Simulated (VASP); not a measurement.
# GaBiSe4 (P4/mmm) in VASP: a series of runs, part 2 of 2

VASP 6.6.1. Earlier steps stand in the parts before.

**3. Single point, PBE**

This run uses another cell than the first one, of 26.74 Å³/atom.

INCAR reads:

```
  PREC = Accurate
  ENCUT = 520
  EDIFF = 1E-6
  ISMEAR = 0
  SIGMA = 0.1
  LREAL = False
  LASPH = True
  NELM = 60
  ALGO = Normal
  ISIF = 2
  LWAVE = False
  LCHARG = False
  GGA = PE
  NBANDS = 35
```

KPOINTS reads:

```
Automatic mesh
0
Gamma
  4 4 4
```

POSCAR reads:

```
GaBiSe4
1.0
    5.2255195700      0.0000000000      0.0000000000
    0.0000000000      5.2255195700      0.0000000000
    0.0000000000      0.0000000000      5.8757311800
Ga Bi Se
1 1 4
Direct
    0.0000000000      0.0000000000      0.0000000000
    0.5000000000      0.5000000000      0.5000000000
    0.0000000000      0.5000000000      0.5000000000
    0.5000000000      0.0000000000      0.5000000000
    0.0000000000      0.0000000000      0.5000000000
    0.5000000000      0.5000000000      0.0000000000
```

Potentials or basis: VASP PAW PBE potentials, release 64 (Ga_d, Bi_d, Se).

The run is started by

```bash
$ cat potpaw_PBE.64/Ga_d/POTCAR potpaw_PBE.64/Bi_d/POTCAR potpaw_PBE.64/Se/POTCAR > POTCAR
$ mpirun -np 1 vasp_std > vasp.out
```

Wall time 52 s (1 thread of AMD EPYC 9R45 (Zen 5), shared host); peak memory 0.29 GiB.

Results (log left out):

```
Free energy            : -19.4202 eV
Pressure               : 8.4 GPa
Band gap on the k mesh : zero (bands 26 and 27 overlap by 2.21 eV)
```

Stress tensor (GPa, compression positive):
```
12.17  0.00  0.00
 0.00 12.17  0.00
 0.00  0.00  0.86
```

Levels at points of the mesh, in eV from the Fermi level:
| k point | band 23 | band 24 | band 25 | band 26 | band 27 | band 28 | band 29 | band 30 |
| --- | --- | --- | --- | --- | --- | --- | --- | --- |
| (0.00, 0.00, 0.00) | -1.74 | -0.77 | -0.77 | -0.11 | 3.49 | 3.65 | 3.65 | 4.20 |
| (0.50, 0.00, 0.00) | -1.43 | -1.17 | -0.52 | -0.38 | 0.42 | 1.93 | 2.28 | 2.78 |
| (0.50, 0.50, 0.00) | -2.05 | -1.89 | -1.62 | -1.62 | -1.40 | 0.26 | 0.97 | 0.97 |
| (0.00, 0.00, 0.50) | -1.11 | -1.11 | -0.63 | -0.20 | 2.21 | 2.54 | 3.07 | 3.07 |
| (0.50, 0.00, 0.50) | -1.18 | -0.87 | -0.79 | 0.81 | 0.81 | 0.90 | 1.81 | 2.01 |
| (0.50, 0.50, 0.50) | -1.40 | -1.19 | -0.57 | -0.26 | -0.26 | -0.17 | 0.65 | 0.65 |

Caveat: the stress differs along the axes, from 1 to 12 GPa; spin-orbit coupling is left out, which moves the levels of the heavy elements.

**4. Relaxation of cell and atoms, PBE**

This run uses another cell than the first one, of 26.74 Å³/atom.

INCAR reads:

```
PREC     = Accurate       # precision mode
ENCUT    = 600            # plane-wave cutoff, eV
EDIFF    = 1E-6           # SCF threshold, eV
ISMEAR   = 0              # smearing method
SIGMA    = 0.1            # smearing width, eV
LREAL    = F              # projectors in reciprocal space
LASPH    = T              # aspherical terms in the spheres
NELM     = 80             # most SCF steps
ALGO     = Normal         # electronic algorithm
ISIF     = 3              # what is computed and relaxed
LWAVE    = F              # write WAVECAR
LCHARG   = F              # write CHGCAR
GGA      = PE             # functional
IBRION   = 2              # ionic algorithm
NSW      = 90             # ionic steps
EDIFFG   = -0.04          # ionic threshold
```

KPOINTS reads:

```
regular mesh
0
Gamma
  4 4 4
```

POSCAR is that of step 3.

The run is started by

```bash
$ cat potpaw_PBE.64/Ga_d/POTCAR potpaw_PBE.64/Bi_d/POTCAR potpaw_PBE.64/Se/POTCAR > POTCAR
$ mpirun -np 1 vasp_std > vasp.out
```

Wall time 5.4 min (1 thread of AMD EPYC 9R45 (Zen 5), shared host); peak memory 0.33 GiB.

The run converged. Its results:

- Free energy: -20.2818 eV
- Relaxed volume: 30.19 Å³/atom
- Relaxed cell: a = 5.653 Å, b = 5.653 Å, c = 5.669 Å, α = 90.00°, β = 90.00°, γ = 90.00°
- Space group after relaxing (to 0.1 Å): P4/mmm (No. 123)
- Energy gained by relaxing: 143.6 meV/atom
- Ionic steps: 7
- Pressure after relaxing: 0.1 GPa
- Band gap on the k mesh: zero (bands 26 and 27 overlap by 1.88 eV)

Stress tensor (GPa, compression positive):
```
0.15 0.00 0.00
0.00 0.15 0.00
0.00 0.00 0.02
```

The path:
```
step  energy change (eV)  largest force (eV/Å)  pressure (GPa)  volume (Å³)
   1              0.0000                0.0000            8.41       160.44
   2             -0.7573                0.0000           -2.20       194.79
   3             -0.8105                0.0000           -0.53       186.03
   4             -0.8107                0.0000           -0.66       186.66
   5             -0.8472                0.0000           -0.33       184.10
   6             -0.8601                0.0000           -0.03       182.01
   7             -0.8614                0.0000            0.11       181.13
```

Final structure:
```yaml
crystal:
  lattice:
    - [5.65253, 0.00000, 0.00000]
    - [0.00000, 5.65253, 0.00000]
    - [0.00000, 0.00000, 5.66903]
  atoms:
    - { symbol: Ga, position: [0.00000, 0.00000, 0.00000] }
    - { symbol: Bi, position: [0.50000, 0.50000, 0.50000] }
    - { symbol: Se, position: [0.00000, 0.50000, 0.50000] }
    - { symbol: Se, position: [0.50000, 0.00000, 0.50000] }
    - { symbol: Se, position: [0.00000, 0.00000, 0.50000] }
    - { symbol: Se, position: [0.50000, 0.50000, 0.00000] }
```

Levels at points of the mesh, in eV from the Fermi level:
```csv
k point,band 23,band 24,band 25,band 26,band 27,band 28,band 29,band 30
"(0.00, 0.00, 0.00)",-1.02,-0.48,-0.48,-0.19,2.79,2.79,3.52,3.52
"(0.50, 0.00, 0.00)",-1.01,-0.87,-0.58,-0.35,-0.12,1.94,2.19,2.71
"(0.50, 0.50, 0.00)",-1.49,-1.40,-1.39,-1.35,-1.35,-0.27,1.15,1.15
"(0.00, 0.00, 0.50)",-0.92,-0.92,-0.12,0.18,2.09,2.59,2.59,2.86
"(0.50, 0.00, 0.50)",-0.72,-0.69,-0.43,0.53,0.78,1.34,1.35,1.94
"(0.50, 0.50, 0.50)",-1.38,-1.08,0.09,0.17,0.17,0.50,0.50,0.74
```

Caveat: spin-orbit coupling is left out, which moves the levels of the heavy elements.

**5. Single point, PBE**

This run uses another cell than the first one, of 30.43 Å³/atom.

INCAR reads:

```
PREC = Accurate
ENCUT = 520
EDIFF = 1E-6
ISMEAR = 0
SIGMA = 0.1
LREAL = F
LASPH = T
NELM = 60
ALGO = Normal
ISIF = 2
LWAVE = F
LCHARG = F
GGA = PE
NBANDS = 35
```

KPOINTS reads:

```
regular mesh
0
Gamma
  8 8 8
```

Edit POSCAR of step 4 so:

```diff
@@ -2,5 +2,5 @@
 1.0
-    5.2255195700      0.0000000000      0.0000000000
-    0.0000000000      5.2255195700      0.0000000000
-    0.0000000000      0.0000000000      5.8757311800
+    5.6687845061      0.0000000000      0.0000000000
+    0.0000000000      5.6687845061      0.0000000000
+    0.0000000000      0.0000000000      5.6822765194
 Ga Bi Se
```

The run is started by

```bash
$ cat potpaw_PBE.64/Ga_d/POTCAR potpaw_PBE.64/Bi_d/POTCAR potpaw_PBE.64/Se/POTCAR > POTCAR
$ mpirun -np 1 vasp_std > vasp.out
```

Run time: 3.5 min. Hardware: 1 thread of AMD EPYC 9R45 (Zen 5), shared host; peak memory 0.53 GiB.

It converged, with:

```yaml
Free_energy: -20.1419 eV
Pressure: 0.0 GPa
Band_gap_on_the_k_mesh: zero (bands 26 and 27 overlap by 1.79 eV)
```

Levels at points of the mesh, in eV from the Fermi level:
| k point | band 23 | band 24 | band 25 | band 26 | band 27 | band 28 | band 29 | band 30 |
| --- | --- | --- | --- | --- | --- | --- | --- | --- |
| (0.00, 0.00, 0.00) | -0.92 | -0.51 | -0.51 | -0.10 | 2.93 | 2.93 | 3.62 | 3.62 |
| (0.50, 0.00, 0.00) | -0.92 | -0.76 | -0.58 | -0.40 | 0.01 | 2.04 | 2.27 | 2.81 |
| (0.50, 0.50, 0.00) | -1.31 | -1.31 | -1.30 | -1.29 | -1.21 | -0.16 | 1.26 | 1.26 |
| (0.00, 0.00, 0.50) | -0.95 | -0.95 | -0.14 | 0.35 | 2.16 | 2.67 | 2.67 | 3.00 |
| (0.50, 0.00, 0.50) | -0.77 | -0.62 | -0.33 | 0.58 | 0.85 | 1.43 | 1.47 | 2.05 |
| (0.50, 0.50, 0.50) | -1.20 | -1.02 | 0.16 | 0.16 | 0.26 | 0.64 | 0.64 | 0.77 |

Caveat: spin-orbit coupling is left out, which moves the levels of the heavy elements.

**6. Overview**

| task | cell | k mesh | cutoff (eV) | gap on the mesh (eV) | pressure (GPa) |
| --- | --- | --- | --- | --- | --- |
| single point | a = 5.650, b = 5.650, c = 5.694 Å, 6 atoms | 4 × 4 × 4 | 520 | none | 0.0 |
| single point | a = 5.226, b = 5.226, c = 5.876 Å, 6 atoms | 4 × 4 × 4 | 520 | none | 8.4 |
| relaxation of cell and atoms | relaxed from a = 5.226, b = 5.226, c = 5.876 Å, 6 atoms | 4 × 4 × 4 | 600 | none | 0.1 |
| single point | a = 5.669, b = 5.669, c = 5.682 Å, 6 atoms | 8 × 8 × 8 | 520 | none | 0.0 |

Alike in all rows: level PBE; potentials or basis VASP PAW PBE potentials, release 64 (Ga_d, Bi_d, Se); no spin polarisation; smearing gaussian 0.1 eV.

Caveats: spin-orbit coupling is left out, which moves the levels of the heavy elements; the stress differs along the axes, from 1 to 12 GPa (at least some runs).

Absolute energies hang on the potentials; compare differences alone.
